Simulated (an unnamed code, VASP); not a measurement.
# HfN in VASP and in the unnamed code

```
CELL_PARAMETERS angstrom
0.00000 2.79856 2.43353
2.06850 0.00000 2.43353
2.06850 2.79856 0.00000
ATOMIC_POSITIONS crystal
Hf 0.00000 0.00000 0.00000
N 0.75000 0.75000 0.75000
```

Change from the starting cell: strain -0.1500 x Voigt [1, -1, 0, 0, 0, 0], atoms carried along.

Alike in both runs: task single point; functional PBEsol; k mesh 22 × 22 × 22; occupations gaussian, width 0.15 eV; no spin polarisation.

|  | VASP | unnamed code |
| --- | --- | --- |
| version | VASP 6.6.1 | unnamed code |
| potentials or method | VASP PAW PBE potentials, release 64 (Hf_pv, N) | scalar-relativistic, plane waves, PAW |
| plane-wave cutoff (eV) | 520 | 420 |
| valence electrons in the cell | 15 | 31 |

VASP gave:

- gap on the k mesh at the Fermi level (eV): none
- pressure (GPa): -0.8
- traceless stress, the component that is largest in VASP (GPa): -18.26

Problem. Estimate the unnamed code's values.

Solution. gap on the k mesh at the Fermi level (eV): none; pressure (GPa): 0.2; traceless stress, the component that is largest in VASP (GPa): -18.10.

VASP's potentials were made for PBE, not for PBEsol. A gap of «none» marks a metal or a gap that the smearing closes. VASP's potentials hold 15 valence electrons a cell and the unnamed code's 31, so a difference there can come from the potentials and not from the codes.

Spin-orbit coupling is off throughout.

Time and hardware:

|  | VASP | unnamed code |
| --- | --- | --- |
| wall time | not given | 156 s |
| run on | 1 core | 1 thread |
| processor | AMD EPYC 9R45 (Zen 5) | Intel Xeon at 2.5 GHz (Skylake/Cascade Lake) |
| launch command | `mpirun -np 1 vasp_std > vasp.out` | `dft run input.yaml --threads 1 --pin off --max-ram 2560MiB --backend cpu --events-out ev --progress --plain --runs-dir out` |

Each run was timed once on a shared host, so it is rough. A run may also have computed things that aren't shown. The unnamed code was a development build.
